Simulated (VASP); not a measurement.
Input of a VASP 6.6.1 run:

File INCAR:

```
SYSTEM = Zr
PREC = Accurate
ENCUT = 500
EDIFF = 1E-7
ISMEAR = -1
SIGMA = 0.08
LREAL = .FALSE.
LASPH = .TRUE.
NELM = 120
ALGO = Normal
ISIF = 3
LWAVE = .FALSE.
LCHARG = .FALSE.
IBRION = 2
NSW = 60
EDIFFG = -0.005
GGA_COMPAT = .FALSE.
NELMIN = 4
```

Contents of KPOINTS:

```
Automatic mesh
0
G
  12 12 12
  0 0 0
```

Contents of POSCAR:

```
Zr
1.0
    0.0000000000      3.0084944440      3.0084944440
    3.0084944440      0.0000000000      3.0084944440
    3.0084944440      3.0084944440      0.0000000000
Zr
2
Direct
   -0.1250000000     -0.1250000000     -0.1250000000
    0.1250000000      0.1250000000      0.1250000000
```

Potentials or basis: VASP PAW LDA potentials, release 64 (Zr_sv).

Run with:

```console
$ cat potpaw_LDA.64/Zr_sv/POTCAR > POTCAR
$ mpirun -np 1 vasp_std > vasp.out
```

Q: Predict the relaxed cell.

A: a = 4.284 Å, b = 4.284 Å, c = 4.284 Å, α = 60.00°, β = 60.00°, γ = 60.00°.

Q: What does it give for the band gap on the k mesh?

A: Zero (bands 12 and 13 overlap by 0.34 eV).

Step by step:
```tsv
step	energy change (eV)	largest force (eV/Å)	pressure (GPa)	volume (Å³)
1	0.0000	0.0000	0.89	54.46
2	-0.0031	0.0000	-0.04	55.66
3	-0.0031	0.0000	0.00	55.60
```

Cost: the LDA cell relaxation behind this (2 atoms in its input) needed 1.8 min (wall time) on one MPI rank of Intel Xeon 8481C. The host was shared, so the time is rough.
